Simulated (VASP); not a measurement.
Crystal: AlP.

```
P Al
1.0
     0.00000    2.72550    2.72550
     2.72550    0.00000    2.72550
     2.72550    2.72550    0.00000
P Al
1 1
Direct
  0.75000 0.75000 0.75000
  0.00000 0.00000 0.00000
```

| Quantity | Value |
| --- | --- |
| Program | VASP 6.6.1 |
| Task | relaxation of cell and atoms |
| Functional | PBE |
| Potentials or basis | VASP PAW PBE potentials, release 64 (P, Al) |
| Cutoff | 500 eV |
| k mesh | 8 × 8 × 8 |
| Occupations | fermi-dirac, width 0.05 eV |
| Spin | no spin polarisation |

At the start: pressure 2.6 GPa; volume 20.25 Å³/atom.

Q: Where does the relaxation end?

A: Over 3 steps the energy falls by 4.9 meV/atom and the volume is 20.86 Å³/atom (+3.0 %); space group F-43m (No. 216, to 0.05 Å).

The path:
| step | energy change (eV) | largest force (eV/Å) | pressure (GPa) | volume (Å³) |
| --- | --- | --- | --- | --- |
| 1 | 0.0000 | 0.0000 | 2.64 | 40.49 |
| 2 | -0.0064 | 0.0000 | -1.43 | 42.48 |
| 3 | -0.0098 | 0.0000 | 0.00 | 41.72 |

Final structure:
```yaml
crystal:
  lattice:
    - [0.00000, 2.75278, 2.75278]
    - [2.75278, 0.00000, 2.75278]
    - [2.75278, 2.75278, 0.00000]
  atoms:
    - { symbol: P, position: [0.75000, 0.75000, 0.75000] }
    - { symbol: Al, position: [0.00000, 0.00000, 0.00000] }
```

Run time: the PBE cell relaxation behind this (2 atoms in its input) took 12 s of wall time on one MPI rank of AMD EPYC 9R45 (Zen 5). The command was `mpirun -np 1 vasp_std > vasp.out`. The host was shared with other jobs.
